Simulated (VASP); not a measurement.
Here is a VASP 6.6.1 calculation.

File INCAR:

```
PREC = Accurate ; ENCUT = 520
EDIFF = 1E-6 ; ISMEAR = 0
SIGMA = 0.1 ; LREAL = False
LASPH = True ; NELM = 150
ALGO = Normal ; ISIF = 2
LWAVE = False ; LCHARG = False
ISPIN = 2 ; MAGMOM = 0 0 0 0 0 1
LORBIT = 11 ; GGA = PE
NBANDS = 22
```

KPOINTS

```
Automatic mesh
0
Gamma
  6 6 2
```

Contents of POSCAR:

```
Mg3Si2N
1.0
    3.1579732400      0.0000000000      0.0000000000
    0.0000000000      3.1579732400      0.0000000000
    0.0000000000      0.0000000000     10.5564967100
Mg Si N
3 2 1
Direct
    0.0000000000      0.0000000000      0.0000000000
    0.0000000000      0.0000000000      0.7145522800
    0.0000000000      0.0000000000      0.2854477200
    0.5000000000      0.5000000000      0.8473602500
    0.5000000000      0.5000000000      0.1526397500
    0.5000000000      0.5000000000      0.5000000000
```

Potentials or basis: VASP PAW PBE potentials, release 64 (Mg, Si, N).

The run is started by

```console
$ cat potpaw_PBE.64/Mg/POTCAR potpaw_PBE.64/Si/POTCAR potpaw_PBE.64/N/POTCAR > POTCAR
$ mpirun -np 1 vasp_std > vasp.out
```

What does it give for the net moment?

1.73 μB per cell.

What does it give for the site moments?

Mg +0.00, -0.01 (each value once); Si +0.00; N +1.26 μB.

Stress tensor (GPa, compression positive):
```
4.46 0.00 0.00
0.00 4.46 0.00
0.00 0.00 2.36
```

Caveat: the cell stands under pressure.

Time and hardware: the PBE single point behind this (6 atoms in its input) took 54 s on one MPI rank of AMD EPYC 9R45 (Zen 5). The host was shared with other jobs, which can slow a run.
